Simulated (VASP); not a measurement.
Here is a VASP 6.6.1 calculation.

Contents of INCAR:

```
  PREC = Accurate
  ENCUT = 520
  EDIFF = 1E-6
  ISMEAR = -1
  SIGMA = 0.05
  LREAL = F
  LASPH = T
  NELM = 150
  ALGO = Normal
  ISIF = 2
  LWAVE = F
  LCHARG = F
  ISPIN = 2
  MAGMOM = 4 0
  LORBIT = 11
  LMAXMIX = 4
  GGA = PE
  NBANDS = 20
```

File KPOINTS:

```
regular mesh
0
Gamma
  16 16 16
```

POSCAR

```
MnO
1.0
    0.0000000000      2.2220000000      2.1553400000
    2.2220000000      0.0000000000      2.1553400000
    2.2220000000      2.2220000000      0.0000000000
Mn O
1 1
Direct
    0.0000000000      0.0000000000      0.0000000000
    0.5000000000      0.5000000000      0.5000000000
```

Potentials or basis: VASP PAW PBE potentials, release 64 (Mn_pv, O).

Launch:

```bash
$ cat potpaw_PBE.64/Mn_pv/POTCAR potpaw_PBE.64/O/POTCAR > POTCAR
$ mpirun -np 1 vasp_std > vasp.out
```

(1) What does it give for the pressure?

(2) Estimate the site moments.

(3) Predict the net moment.

Results:

(1) 3.7 GPa.

(2) Mn +4.26; O +0.20 μB.

(3) 4.68 μB per cell.

Caveat: the cell differs from its parent crystal (zz strain of -3 %); the cell stands under pressure; a cell with one magnetic atom can't hold antiferromagnetic order, which such compounds often take.

Timing: the PBE single point behind this (2 atoms in its input) took 2.4 min on one MPI rank of Intel Xeon Platinum 8559C (Emerald Rapids). The host was shared with other jobs.
